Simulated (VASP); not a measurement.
**Hf7GeO15 (a cell with a defect): single point with PBE**

System: Hf7GeO15 (a cell with a defect).

```
CELL_PARAMETERS angstrom
0.00000 5.06970 5.10173
5.29432 0.00000 5.10173
5.29432 5.06970 0.00000
ATOMIC_POSITIONS crystal
Hf 0.24139 0.00597 0.03285
Hf 0.26878 0.47857 0.99200
Hf 0.77619 0.95668 0.49867
Hf 0.22984 0.01648 0.51540
Hf 0.72359 0.52323 0.98563
Hf 0.23188 0.49320 0.47602
Hf 0.75482 0.02400 0.96106
Ge 0.69278 0.46072 0.45498
O 0.02917 0.34691 0.05487
O 0.53614 0.86179 0.53625
O 0.39933 0.45314 0.67345
O 0.90612 0.97244 0.16691
O 0.16601 0.35653 0.33866
O 0.62576 0.87406 0.87279
O 0.34961 0.65569 0.11122
O 0.84673 0.15996 0.60854
O 0.13667 0.85815 0.40670
O 0.62342 0.35667 0.92311
O 0.41479 0.07151 0.14406
O 0.90918 0.59258 0.65944
O 0.20080 0.16287 0.72597
O 0.07010 0.79266 0.85491
O 0.60485 0.30704 0.35331
```

```json
{
  "Program": "VASP 6.6.1",
  "Task": "single point",
  "Functional": "PBE",
  "Potentials or basis": "VASP PAW PBE potentials, release 64 (Hf_pv, Ge_d, O)",
  "Cutoff": "520 eV",
  "k mesh": "1 × 1 × 1, shifted",
  "Occupations": "fermi-dirac, width 0.01 eV",
  "Spin": "no spin polarisation"
}
```

The pressure is 0.2 GPa. The largest force is 0.314 eV/Å and the band gap on the k mesh is 3.31 eV.

Forces in eV/Å, atoms in the order of the input:
```
Hf   0.141  0.055  0.046
Hf  -0.008  0.068 -0.063
Hf  -0.124  0.069 -0.018
Hf  -0.190 -0.134  0.173
Hf  -0.192  0.136 -0.206
Hf  -0.086  0.141 -0.118
Hf   0.131 -0.144  0.152
Ge   0.122  0.069  0.066
O    0.010 -0.067  0.043
O    0.162 -0.072  0.098
O    0.058 -0.108 -0.208
O    0.062 -0.006 -0.048
O   -0.016  0.113  0.036
O   -0.104  0.167 -0.052
O    0.027 -0.106  0.036
O   -0.034  0.146 -0.169
O    0.008 -0.048 -0.028
O    0.077  0.069  0.033
O   -0.048 -0.134 -0.027
O    0.107 -0.228  0.187
O   -0.035  0.124 -0.116
O   -0.068  0.081  0.123
O   -0.002 -0.190  0.062
```

Stress tensor (GPa, compression positive):
```
 1.43  0.72  0.54
 0.72 -2.04  0.29
 0.54  0.29  1.27
```

Levels at points of the mesh, in eV from the valence-band top:
```
           k point  band 84  band 85  band 86  band 87  band 88  band 89  band 90  band 91
(0.25, 0.25, 0.25)    -0.84    -0.81    -0.59    -0.04     3.42     4.02     4.23     4.41
```

Run time: 6.2 min on 1 thread of Intel(R) Xeon(R) Processor (Emerald Rapids), on a shared host, peak memory 0.47 GiB.

Caveat: spin-orbit coupling is left out, which moves the levels of the heavy elements.
